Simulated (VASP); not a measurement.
A run of VASP 6.6.1:

The input INCAR:

```
SYSTEM = AlGa3N4
ALGO     = Normal         ! electronic algorithm
EDIFF    = 1E-6           ! SCF threshold, eV
ENCUT    = 1330           ! plane-wave cutoff, eV
GGA_COMPAT= .FALSE.      
ISIF     = 2              ! what is computed and relaxed
ISMEAR   = 0              ! smearing method
LASPH    = .TRUE.         ! aspherical terms in the spheres
LCHARG   = .FALSE.        ! write CHGCAR
LREAL    = .FALSE.        ! projectors in reciprocal space
LWAVE    = .FALSE.        ! write WAVECAR
NBANDS   = 41             ! bands
NELM     = 120            ! most SCF steps
PREC     = Accurate       ! precision mode
SIGMA    = 0.05           ! smearing width, eV
```

The input KPOINTS:

```
k-points
0
G
  6 6 6
  0 0 0
```

File POSCAR:

```
AlGa3N4
1.0
    4.4267521656      0.1549363258      0.1549363258
    0.1549363258      4.4267521656      0.1549363258
    0.1549363258      0.1549363258      4.4267521656
Al Ga N
1 3 4
Direct
    0.0000000000      0.0000000000      0.0000000000
    0.5000000000      0.5000000000      0.0000000000
    0.5000000000      0.0000000000      0.5000000000
    0.0000000000      0.5000000000      0.5000000000
    0.7548078379      0.7548078379      0.2451921621
    0.7548078379      0.2451921621      0.7548078379
    0.2451921621      0.7548078379      0.7548078379
    0.2451921621      0.2451921621      0.2451921621
```

Potentials or basis: VASP PAW LDA potentials, release 64 (Al, Ga_d, N_h).

Run with:

```sh
$ cat potpaw_LDA.64/Al/POTCAR potpaw_LDA.64/Ga_d/POTCAR potpaw_LDA.64/N_h/POTCAR > POTCAR
$ mpirun -np 1 vasp_std > vasp.out
```

Hardware: 1 thread of AMD EPYC 7R43 64-Core Processor (Zen 3), with other jobs on the host.

Problem. Estimate the wall time of this run.

Solution. Wall time 11 min on 1 thread of AMD EPYC 7R43 64-Core Processor (Zen 3), on a shared host, peak memory 0.52 GiB. Counts: scf iterations 14, k points 32.
